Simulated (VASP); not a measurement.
# Pd (Fm-3m) in VASP: further runs, part 2 of 3

VASP 6.6.1.

**3. Relaxation of cell and atoms, PBE**

This run uses another cell than the first one, of 15.39 Å³/atom, 1.005 times its volume.

The input, INCAR:

```
SYSTEM = Pd
ALGO = Normal
EDIFF = 1E-6
EDIFFG = -0.01
ENCUT = 600
GGA = PE
IBRION = 2
ISIF = 3
ISMEAR = 0
LASPH = .True.
LCHARG = .False.
LREAL = .False.
LWAVE = .False.
NELM = 100
NSW = 80
PREC = Accurate
SIGMA = 0.1
```

The input, KPOINTS:

```
k-points
0
Gamma
  18 18 18
  0 0 0
```

The input, POSCAR:

```
Pd
1.0
    0.0000000000      1.9740927421      1.9740927421
    1.9740927421      0.0000000000      1.9740927421
    1.9740927421      1.9740927421      0.0000000000
Pd
1
Direct
    0.0000000000      0.0000000000      0.0000000000
```

Potentials or basis: VASP PAW PBE potentials, release 64 (Pd).

Started as:

```
> cat potpaw_PBE.64/Pd/POTCAR > POTCAR
> mpirun -np 1 vasp_std > vasp.out
```

OUTCAR:

```text
SYSTEM = Pd
   EDIFF = 1E-6
   EDIFFG = -0.01
   ENCUT = 600
   GGA = PE
   IBRION = 2
   ISIF = 3
   ISMEAR = 0
   LASPH = .True.
   LREAL = .False.
   NELM = 100
   NSW = 80
   PREC = Accurate

 ion  position               nearest neighbor table
   1  0.000  0.000  0.000-

  LATTYP: Found a face centered cubic cell.
 ALAT       =     3.9481854842

  Lattice vectors:

 A1 = (   0.0000000000,   1.9740927421,   1.9740927421)
 A2 = (   1.9740927421,   0.0000000000,   1.9740927421)
 A3 = (   1.9740927421,   1.9740927421,   0.0000000000)

Analysis of symmetry for initial positions (statically):
[... 33 lines left out ...]
                                     Primitive cell

  volume of cell :      15.3862

  direct lattice vectors                    reciprocal lattice vectors
     0.000000000  1.974092742  1.974092742    -0.253280907  0.253280907  0.253280907
     1.974092742  0.000000000  1.974092742     0.253280907 -0.253280907  0.253280907
     1.974092742  1.974092742  0.000000000     0.253280907  0.253280907 -0.253280907

  length of vectors
     2.791788729  2.791788729  2.791788729     0.438695399  0.438695399  0.438695399

  position of ions in fractional coordinates (direct lattice)
     0.000000000  0.000000000  0.000000000

  ion indices of the primitive-cell ions
   primitive index   ion index
                 1           1

----------------------------------------------------------------------------------------

 KPOINTS: k-points

Automatic generation of k-mesh.
 Grid dimensions read from file:
 generate k-points for:   18   18   18

 Generating k-lattice:

  Cartesian coordinates                     Fractional coordinates (reciprocal lattice)
    -0.014071161  0.014071161  0.014071161     0.055555556  0.000000000  0.000000000
     0.014071161 -0.014071161  0.014071161     0.000000000  0.055555556  0.000000000
     0.014071161  0.014071161 -0.014071161     0.000000000  0.000000000  0.055555556

  Length of vectors
[... 83 lines left out ...]
   IVDW    =     0    specifies the selected vdW correction
   LEPSILON=     F    determine dielectric tensor
   LRPA    =     F    only Hartree local field effects (RPA)
 conjugate gradient relaxation of ions
 non-spin polarized calculation
 Gauss-broadening in eV      SIGMA  =   0.10
  energy-cutoff  :      600.00
  volume of cell :       15.39
 maximum number of plane-waves:       532
   NGX = 11   NGY = 11   NGZ = 11

--------------------------------------- Ionic step        1  -------------------------------------------

 number of electron      10.0000000 magnetization

 Free energy of the ion-electron system (eV)
  ---------------------------------------------------
  ext. energy  EPLUGINS =         0.00000000
  ---------------------------------------------------
  free energy    TOTEN  =        -5.22584254 eV

  energy without entropy =       -5.21354271  energy(sigma->0) =       -5.21969262

------------------------ aborting loop because EDIFF is reached ----------------------------------------

  FORCE on cell =-STRESS in cart. coord.  units (eV):
  Direction    XX          YY          ZZ          XY          YZ          ZX
  --------------------------------------------------------------------------------------
  -------------------------------------------------------------------------------------
  Total       -0.1047480     -0.1047480     -0.1047480      0.0000000     -0.0000000      0.0000000
  in kB      -10.9074574    -10.9074574    -10.9074574      0.0000000     -0.0000000      0.0000000
  external PRESSURE =     -10.9074574 kB  Pullay stress =       0.0000000 kB
[... 57 lines left out ...]
--------------------------------------- Ionic step        3  -------------------------------------------

 number of electron      10.0000000 magnetization

 Free energy of the ion-electron system (eV)
  ---------------------------------------------------
  ext. energy  EPLUGINS =         0.00000000
  ---------------------------------------------------
  free energy    TOTEN  =        -5.22619354 eV

  energy without entropy =       -5.21399350  energy(sigma->0) =       -5.22009352

 E-fermi :   9.1860     XC(G=0): -12.9629

 val. band max:        9.1846394304   @ k =  -0.4444   0.3889   0.1111
 cond. band min:       9.1920400154   @ k =  -0.3889   0.3889   0.0556
 fundamental gap:      0.0074005850
 Fermi energy:         9.1859537596

 k-point     1 :       0.0000    0.0000    0.0000
  band No.  band energies     occupation
      1       2.3254      2.00000
      2       6.5096      2.00000
      3       6.5096      2.00000
      4       6.5096      2.00000
      5       8.0287      2.00000
      6       8.0287      2.00000
      7      26.3606      0.00000
      8      30.9353      0.00000
      9      30.9353      0.00000
[... 265 lines left out ...]
 k-point    24 :      -0.2222    0.0556    0.0000
  band No.  band energies     occupation
      1       3.9988      2.00000
      2       6.3040      2.00000
      3       6.8189      2.00000
      4       6.8502      2.00000
      5       7.9201      2.00000
      6       8.4155      2.00000
      7      23.8232      0.00000
      8      27.3037      0.00000
      9      30.9723      0.00000

 [... further k-points ...]
[... 5 lines left out ...]
  --------------------------------------------------------------------------------------
  -------------------------------------------------------------------------------------
  Total       -0.0003057     -0.0003057     -0.0003057      0.0000000      0.0000000     -0.0000000
  in kB       -0.0320405     -0.0320405     -0.0320405      0.0000000      0.0000000     -0.0000000
  external PRESSURE =      -0.0320405 kB  Pullay stress =       0.0000000 kB
[... 16 lines left out ...]
  FREE ENERGIE OF THE ION-ELECTRON SYSTEM (eV)
  ---------------------------------------------------
  free  energy   TOTEN  =        -5.2261935436 eV

  energy  without entropy=       -5.2139934976  energy(sigma->0) =       -5.22009352

 reached required accuracy - stopping structural energy minimisation
```

OSZICAR:

```text
N       E                     dE             d eps       ncg     rms          rms(c)
DAV:   1     0.428642738718E+02    0.42864E+02   -0.57523E+03  3518   0.117E+03
DAV:   2    -0.508762676453E+01   -0.47952E+02   -0.46651E+02  3692   0.203E+02
[... 16 lines left out ...]
   2 F= -.52255929E+01 E0= -.52195587E+01  d E =0.249657E-03
       N       E                     dE             d eps       ncg     rms          rms(c)
DAV:   1    -0.523587679585E+01   -0.10284E-01   -0.19180E-01  3560   0.493E+00    0.654E-01
DAV:   2    -0.522623487757E+01    0.96419E-02   -0.50564E-02  3541   0.204E+00    0.172E-01
DAV:   3    -0.522619296813E+01    0.41909E-04   -0.21472E-04  3885   0.118E-01    0.105E-01
DAV:   4    -0.522619261316E+01    0.35497E-06   -0.10088E-04  3920   0.874E-02    0.580E-03
DAV:   5    -0.522619354358E+01   -0.93041E-06   -0.11928E-06  3780   0.894E-03
   3 F= -.52261935E+01 E0= -.52200935E+01  d E =-.351007E-03
```

It took 19 s on 1 thread of Intel Xeon Platinum 8559C (Emerald Rapids), shared host; peak memory 0.17 GiB.

Results:

```yaml
Free_energy: -5.2262 eV
Relaxed_volume: 15.29 Å³/atom
Relaxed_cell: a = 2.786 Å, b = 2.786 Å, c = 2.786 Å, α = 60.00°, β = 60.00°, γ = 60.00°
Space_group_after_relaxing_to_0.05_Å: Fm-3m (No. 225)
Energy_gained_by_relaxing: 0.4 meV/atom
Ionic_steps: 3
Pressure_after_relaxing: 0.0 GPa
Band_gap_on_the_k_mesh: zero (band 5 reaches 9.46 eV, above the bottom of band 6 at 7.97 eV)
```

The path:
```tsv
step	energy change (eV)	largest force (eV/Å)	pressure (GPa)	volume (Å³)
1	0.0000	0.0000	-1.09	15.39
2	0.0002	0.0000	1.44	15.15
3	-0.0004	0.0000	0.00	15.29
```

Final structure:
```xyz
1
Lattice="0.0000 1.9698 1.9698 1.9698 0.0000 1.9698 1.9698 1.9698 0.0000" Properties=species:S:1:pos:R:3 pbc="T T T"
Pd    0.0000    0.0000    0.0000
```

Levels at points of the mesh, in eV from the Fermi level:
```tsv
k point	band 2	band 3	band 4	band 5	band 6	band 7	band 8	band 9
(0.00, 0.00, 0.00)	-2.68	-2.68	-2.68	-1.16	-1.16	17.17	21.75	21.75
(0.50, 0.00, 0.00)	-2.72	-2.72	-0.02	-0.02	1.10	7.05	16.52	20.76
(0.50, 0.50, 0.00)	-4.82	-0.05	0.27	0.27	3.36	10.41	13.02	13.02
```

**4. Single point, PBE**

The input, INCAR:

```
ALGO = Fast ; EDIFF = 1E-6
ENCUT = 520 ; GGA = PE
ISIF = 2 ; ISMEAR = 0
LASPH = True ; LCHARG = False
LREAL = False ; LWAVE = False
NBANDS = 11 ; NELM = 60
PREC = Accurate ; SIGMA = 0.1
```

The input, KPOINTS:

```
k-points
0
Gamma
  18 18 18
```

The input, POSCAR:

```
Pd
1.0
    0.0000000000      1.9710868336      1.9710868336
    1.9710868336      0.0000000000      1.9710868336
    1.9710868336      1.9710868336      0.0000000000
Pd
1
Direct
    0.0000000000      0.0000000000      0.0000000000
```

Potentials or basis: VASP PAW PBE potentials, release 64 (Pd).

Started as:

```
> cat potpaw_PBE.64/Pd/POTCAR > POTCAR
> mpirun -np 1 vasp_std > vasp.out
```

OUTCAR:

```text
EDIFF = 1E-6
   ENCUT = 520
   GGA = PE
   ISIF = 2
   ISMEAR = 0
   LASPH = True
   LREAL = False
   NELM = 60
   PREC = Accurate

 ion  position               nearest neighbor table
   1  0.000  0.000  0.000-

  LATTYP: Found a face centered cubic cell.
 ALAT       =     3.9421736672

  Lattice vectors:

 A1 = (   0.0000000000,   1.9710868336,   1.9710868336)
 A2 = (   1.9710868336,   0.0000000000,   1.9710868336)
 A3 = (   1.9710868336,   1.9710868336,   0.0000000000)

Analysis of symmetry for initial positions (statically):
[... 33 lines left out ...]
                                     Primitive cell

  volume of cell :      15.3161

  direct lattice vectors                    reciprocal lattice vectors
     0.000000000  1.971086834  1.971086834    -0.253667160  0.253667160  0.253667160
     1.971086834  0.000000000  1.971086834     0.253667160 -0.253667160  0.253667160
     1.971086834  1.971086834  0.000000000     0.253667160  0.253667160 -0.253667160

  length of vectors
     2.787537733  2.787537733  2.787537733     0.439364410  0.439364410  0.439364410

  position of ions in fractional coordinates (direct lattice)
     0.000000000  0.000000000  0.000000000

  ion indices of the primitive-cell ions
   primitive index   ion index
                 1           1

----------------------------------------------------------------------------------------

 KPOINTS: k-points

Automatic generation of k-mesh.
 Grid dimensions read from file:
 generate k-points for:   18   18   18

 Generating k-lattice:

  Cartesian coordinates                     Fractional coordinates (reciprocal lattice)
    -0.014092620  0.014092620  0.014092620     0.055555556  0.000000000  0.000000000
     0.014092620 -0.014092620  0.014092620     0.000000000  0.055555556  0.000000000
     0.014092620  0.014092620 -0.014092620     0.000000000  0.000000000  0.055555556

  Length of vectors
     0.024409134  0.024409134  0.024409134

  Shift w.r.t. Gamma in fractional coordinates (k-lattice)
     0.000000000  0.000000000  0.000000000

[... 70 lines left out ...]
     AMIX_MAG =   1.60;   BMIX_MAG =  1.00
  volume/ion in A,a.u.               =      15.32       103.36
  Fermi-wavevector in a.u.,A,eV,Ry     =   1.420231  2.683848 27.443725  2.017057
  Thomas-Fermi vector in A             =   2.541168
   LORBIT       =      0    0 simple, 1 ext, 2 COOP (PROOUT), +10 PAW based schemes
   GGA     = PE    functional components
   LHFCALC =     F    Hartree Fock is set to
   AEXX    =    0.0000 exact exchange contribution
   IVDW    =     0    specifies the selected vdW correction
   LEPSILON=     F    determine dielectric tensor
   LRPA    =     F    only Hartree local field effects (RPA)
 non-spin polarized calculation
 RMM-DIIS sequential band-by-band and
 Gauss-broadening in eV      SIGMA  =   0.10
  energy-cutoff  :      520.00
  volume of cell :       15.32
 maximum number of plane-waves:       424
 NGX is ok and might be reduce to    24
   NGX = 11   NGY = 11   NGZ = 11

 number of electron      10.0000000 magnetization

 Free energy of the ion-electron system (eV)
  ---------------------------------------------------
  ext. energy  EPLUGINS =         0.00000000
  ---------------------------------------------------
  free energy    TOTEN  =        -5.22597510 eV

  energy without entropy =       -5.21374536  energy(sigma->0) =       -5.21986023

 E-fermi :   9.1538     XC(G=0): -12.9511

 val. band max:        9.1524301139   @ k =  -0.4444   0.3889   0.1111
 cond. band min:       9.1597970196   @ k =  -0.3889   0.3889   0.0556
 fundamental gap:      0.0073669057
 Fermi energy:         9.1538063630

 k-point     1 :       0.0000    0.0000    0.0000
  band No.  band energies     occupation
      1       2.3084      2.00000
      2       6.4862      2.00000
      3       6.4862      2.00000
      4       6.4862      2.00000
      5       8.0003      2.00000
      6       8.0003      2.00000
      7      26.3276      0.00000
      8      30.8911      0.00000
      9      30.8911      0.00000
     10      30.8911      0.00000
     11      35.9576      0.00000
[... 309 lines left out ...]
 k-point    24 :      -0.2222    0.0556    0.0000
  band No.  band energies     occupation
      1       3.9798      2.00000
      2       6.2813      2.00000
      3       6.7946      2.00000
      4       6.8258      2.00000
      5       7.8923      2.00000
      6       8.3859      2.00000
      7      23.7750      0.00000
      8      27.2647      0.00000
      9      30.9171      0.00000
     10      33.3863      0.00000
     11      33.6943      0.00000

 [... further k-points ...]
[... 5 lines left out ...]
  --------------------------------------------------------------------------------------
  -------------------------------------------------------------------------------------
  Total       -0.0187951     -0.0187951     -0.0187951      0.0000000      0.0000000     -0.0000000
  in kB       -1.9661095     -1.9661095     -1.9661095      0.0000000      0.0000000     -0.0000000
  external PRESSURE =      -1.9661095 kB  Pullay stress =       0.0000000 kB

 VOLUME and BASIS-vectors are now :
 -----------------------------------------------------------------------------
  energy-cutoff  :      520.00
  volume of cell :       15.32
      direct lattice vectors                 reciprocal lattice vectors
     0.000000000  1.971086834  1.971086834    -0.253667160  0.253667160  0.253667160
     1.971086834  0.000000000  1.971086834     0.253667160 -0.253667160  0.253667160
     1.971086834  1.971086834  0.000000000     0.253667160  0.253667160 -0.253667160

 POSITION                                       TOTAL-FORCE (eV/Angst)
 -----------------------------------------------------------------------------------
      0.00000      0.00000      0.00000         0.000000      0.000000      0.000000
 -----------------------------------------------------------------------------------
    total drift:                                0.000000      0.000000     -0.000000

  FREE ENERGIE OF THE ION-ELECTRON SYSTEM (eV)
  ---------------------------------------------------
  free  energy   TOTEN  =        -5.2259751046 eV

  energy  without entropy=       -5.2137453622  energy(sigma->0) =       -5.21986023
```

OSZICAR:

```text
N       E                     dE             d eps       ncg     rms          rms(c)
DAV:   1     0.423175098077E+02    0.42318E+02   -0.52250E+03  4306   0.853E+02
DAV:   2    -0.491730669893E+01   -0.47235E+02   -0.45863E+02  4881   0.181E+02
DAV:   3    -0.549301021090E+01   -0.57570E+00   -0.57309E+00  5153   0.211E+01
DAV:   4    -0.549575264941E+01   -0.27424E-02   -0.27421E-02  5140   0.156E+00
DAV:   5    -0.549578479191E+01   -0.32142E-04   -0.32142E-04  5674   0.147E-01    0.696E+00
RMM:   6    -0.523742835966E+01    0.25836E+00   -0.37206E-01  4479   0.564E+00    0.338E+00
RMM:   7    -0.522911735154E+01    0.83110E-02   -0.68913E-03  5007   0.956E-01    0.184E+00
RMM:   8    -0.522597743925E+01    0.31399E-02   -0.87841E-04  4997   0.269E-01    0.942E-02
RMM:   9    -0.522596889128E+01    0.85480E-05   -0.10865E-04  5609   0.895E-02    0.258E-02
RMM:  10    -0.522597438190E+01   -0.54906E-05   -0.27932E-05  5434   0.399E-02    0.389E-03
RMM:  11    -0.522597510463E+01   -0.72272E-06   -0.92704E-06  5363   0.205E-02
   1 F= -.52259751E+01 E0= -.52198602E+01  d E =-.122297E-01
```

stdout:

```text
POSCAR found type information on POSCAR Pd
 POSCAR found :  1 types and       1 ions
 scaLAPACK will be used
 LDA part: xc-table for (Slater+PW92), standard interpolation
 POSCAR, INCAR and KPOINTS ok, starting setup
 FFT: planning ... GRIDC
 FFT: planning ... GRID_SOFT
 FFT: planning ... GRID
 WAVECAR not read
 entering main loop
```

Run time: 14 s. Hardware: 1 thread of Intel Xeon 6975P-C (Granite Rapids), shared host; peak memory 0.15 GiB.

Results:

```
Free energy            : -5.2260 eV
Pressure               : -0.2 GPa
Band gap on the k mesh : zero (band 5 reaches 9.43 eV, above the bottom of band 6 at 7.94 eV)
```

[end of part 2 of 3]
